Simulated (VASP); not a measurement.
Runs of VASP 6.6.1 on Er4Se. The structure is that of space group Pm-3m (No. 221), or close to it. The cells are those of the table. The cell was generated, and may not be a known phase.

```tsv
task	cell	k mesh	gap on the mesh (eV)	pressure (GPa)	relaxed volume (Å³/atom)
single point	a = 4.903 Å, 5 atoms	4 × 4 × 4	none	21.4	-
relaxation of cell and atoms	relaxed from a = 5.535 Å, 5 atoms	8 × 8 × 8	none	0.0	34.10
single point	a = 5.517 Å, 5 atoms	8 × 8 × 8	none	0.5	-
single point	a = 5.535 Å, 5 atoms	4 × 4 × 4	none	(a)	-
relaxation of cell and atoms	relaxed from a = 4.903 Å, 5 atoms	4 × 4 × 4	none	0.0	(b)
```

Alike in all rows: level PBE; potentials or basis VASP PAW PBE potentials, release 64 (Er_3, Se), 4f in core; no spin polarisation; cutoff (eV) 500; smearing gaussian 0.1 eV.

Task: Estimate the missing entries.

Result: (a) 0.6; (b) 34.60.

Caveats: spin-orbit coupling is left out, which moves the levels of the heavy elements; the 4f electrons are frozen in the core, so they carry no moment and show no levels; the run has no spin polarisation; the cell stands under pressure (at least some runs); the volume moved by over 15 % at a fixed basis, so the end points are rough (at least some runs).

A k mesh can miss the band edges, and the runs leave out spin-orbit coupling on Er, Se.

A gap of «none» marks levels without a gap at the run's occupations.

Wall times with 5 atoms in the input: PBE single point (3 runs), 18 to 69 s each; PBE cell relaxation (2 runs), 64 s to 1.7 min each. They ran on one MPI rank of Intel Xeon 6975P-C (Granite Rapids). Launch command: `mpirun -np 1 vasp_std > vasp.out`. The times give a sense of scale, and aren't a controlled comparison. The hosts were shared, so the times are rough.
